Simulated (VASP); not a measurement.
C:

```
C
1.0
     2.51800    0.00000    0.00000
    -1.25900    2.18065    0.00000
     0.00000    0.00000    8.30446
C
8
Direct
  0.00000 0.00000 0.00078
  0.33333 0.66667 0.24928
  0.00000 0.00000 0.50078
  0.66667 0.33333 0.74928
  0.00000 0.00000 0.18672
  0.33333 0.66667 0.43822
  0.00000 0.00000 0.68672
  0.66667 0.33333 0.93822
```

```yaml
Program: VASP 6.6.1
Task: relaxation of cell and atoms
Functional: LDA
Potentials_or_basis: VASP PAW LDA potentials, release 64 (C)
Cutoff: 600 eV
k_mesh: 12 × 12 × 4
Occupations: fermi-dirac, width 0.02 eV
Spin: no spin polarisation
```

At the start: pressure -14.0 GPa; volume 5.70 Å³/atom.

Problem. How do energy, volume and symmetry change on relaxing?

Solution. Over 8 steps the energy falls by 8.0 meV/atom and the volume is 5.52 Å³/atom (-3.1 %); space group P6_3/mmc (No. 194, to 0.1 Å) before and after.

Step by step:
```
step  energy change (eV)  largest force (eV/Å)  pressure (GPa)  volume (Å³)
   1              0.0000                0.0140          -13.98        45.60
   2              0.0474                0.0942           20.67        42.39
   3             -0.0638                0.0293           -0.15        44.19
   4             -0.0638                0.0302            0.15        44.16
   5             -0.0637                0.0548            0.16        44.16
   6             -0.0639                0.0043            0.15        44.16
   7             -0.0639                0.0047           -0.12        44.18
   8             -0.0639                0.0007            0.00        44.17
```

Final structure:
```
C
1.0
     2.49115    0.00000    0.00000
    -1.24557    2.15740    0.00000
     0.00000    0.00000    8.21885
C
8
Direct
  0.00000 0.00000 0.00081
  0.33333 0.66667 0.24930
  0.00000 0.00000 0.50081
  0.66667 0.33333 0.74930
  0.00000 0.00000 0.18669
  0.33333 0.66667 0.43820
  0.00000 0.00000 0.68669
  0.66667 0.33333 0.93820
```

Cost: the LDA cell relaxation behind this (8 atoms in its input) took 2.8 min of wall time on one MPI rank of Intel Xeon Platinum 8259CL (Skylake/Cascade Lake). Command: `mpirun -np 1 vasp_std > vasp.out`. The host was shared with other jobs, which can slow a run.
